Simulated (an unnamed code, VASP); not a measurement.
# Sc: VASP beside the unnamed code

File INCAR:

```
PREC = Accurate
ENCUT = 600
EDIFF = 1E-7
ISMEAR = 0
SIGMA = 0.1
LREAL = F
LASPH = T
NELM = 100
ALGO = Fast
ISIF = 3
LWAVE = F
LCHARG = F
GGA = PE
IBRION = 2
NSW = 100
EDIFFG = -0.01
```

The input KPOINTS:

```
regular mesh
0
Gamma
  22 22 22
```

Contents of POSCAR:

```
Sc
1.0
   -1.8820382372      1.8820382372      1.7630687571
    1.8820382372     -1.8820382372      1.7630687571
    1.8820382372      1.8820382372     -1.7630687571
Sc
1
Direct
    0.0000000000      0.0000000000      0.0000000000
```

Input for the unnamed code:

```yaml
crystal:
  lattice:
    - [-1.8820382372, 1.8820382372, 1.7630687571]
    - [1.8820382372, -1.8820382372, 1.7630687571]
    - [1.8820382372, 1.8820382372, -1.7630687571]
  atoms:
    - { symbol: Sc, position: [0.0, 0.0, 0.0] }
basis:
  ecutwfc: 420
kpoints:
  mp_grid: { grid: [22, 22, 22] }
hamiltonian:
  xc: pbe
scf:
  occupations: { method: gaussian, width: 0.1 }
output:
  forces: true
  stress: true
  eigenvalues: true
relax:
  adjacent_minimum: "off"
  f_tol: 0.01
  max_steps: 80
  cell: { stress_tol: 0.05 }
```

Alike in both runs: task relaxation of cell and atoms; functional PBE; k mesh 22 × 22 × 22; occupations gaussian, width 0.1 eV; no spin polarisation.

```csv
,VASP,unnamed code
version,VASP 6.6.1,unnamed code
potentials or method,"VASP PAW PBE potentials, release 64 (Sc_sv)","scalar-relativistic, plane waves, PAW"
plane-wave cutoff (eV),600,420
valence electrons in the cell,11,11
```

```csv
,VASP,unnamed code,unnamed code less VASP
"gap on the k mesh at the Fermi level, each at its own relaxed structure (eV)",none,none,-
relaxed volume (Å³/atom),24.91,24.86,-0.055
relaxed length of the cell vector where the two differ most in proportion (Å),3.187,3.184,-0.0026
```

A gap of «none» marks a metal or a gap that the smearing closes.
